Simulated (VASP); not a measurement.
Runs of VASP 6.6.1 on Ag. The structure is that of space group Fm-3m (No. 225), or close to it. The cells are those of the table. 

| cell | gap on the mesh (eV) | pressure (GPa) |
| --- | --- | --- |
| a = 2.933, b = 2.933, c = 2.889 Å, angles 60.5, 60.5, 59.0°, 1 atom | none | -1.5 |
| a = 2.824, b = 2.824, c = 2.846 Å, angles 59.7, 59.7, 60.5°, 1 atom | none | 9.8 |
| a = 2.803 Å, angles 60.0°, 1 atom | none | 15.0 |
| a = 2.824, b = 2.824, c = 2.803 Å, angles 60.3, 60.3, 59.5°, 1 atom | none | 12.3 |
| a = 2.891, b = 2.891, c = 2.803 Å, angles 61.0, 61.0, 58.0°, 1 atom | none | 5.6 |
| a = 2.911, b = 2.911, c = 2.933 Å, angles 59.8, 59.8, 60.5°, 1 atom | none | -1.5 |
| a = 2.868, b = 2.868, c = 2.803 Å, angles 60.8, 60.8, 58.5°, 1 atom | none | (a) |
| a = 2.846 Å, angles 60.0°, 1 atom | none | 7.4 |
| a = 2.911, b = 2.911, c = 2.889 Å, angles 60.2, 60.2, 59.5°, 1 atom | none | 0.0 |
| a = 2.890, b = 2.890, c = 2.933 Å, angles 59.5, 59.5, 61.0°, 1 atom | none | 0.0 |
| a = 2.933 Å, angles 60.0°, 1 atom | none | (b) |
| a = 2.846, b = 2.846, c = 2.803 Å, angles 60.5, 60.5, 59.0°, 1 atom | none | 9.8 |

Alike in all rows: task single point; level r2SCAN; potentials or basis VASP PAW PBE potentials, release 64 (Ag); no spin polarisation; k mesh 20 × 20 × 20; cutoff (eV) 520; smearing gaussian 0.15 eV.

**Question.** Fill in the values left out.

**Answer.** (a) 7.6; (b) -2.9.

Caveats: the PAW data sets were made with another functional, which shifts forces and pressure a little; the cell stands under pressure (at least some runs).

A k mesh can miss the band edges, and the runs leave out spin-orbit coupling on Ag.

A gap of «none» marks levels without a gap at the run's occupations.

Cost: 12 timed runs behind this (r2SCAN single point) took 2 to 8.4 min of wall time each (median 2.9 min), on one MPI rank of Intel Xeon 6975P-C (Granite Rapids) or Intel Xeon Platinum 8259CL (Skylake/Cascade Lake). Launch command: `mpirun -np 1 vasp_std > vasp.out`. The hosts were shared with other jobs, which can slow a run.
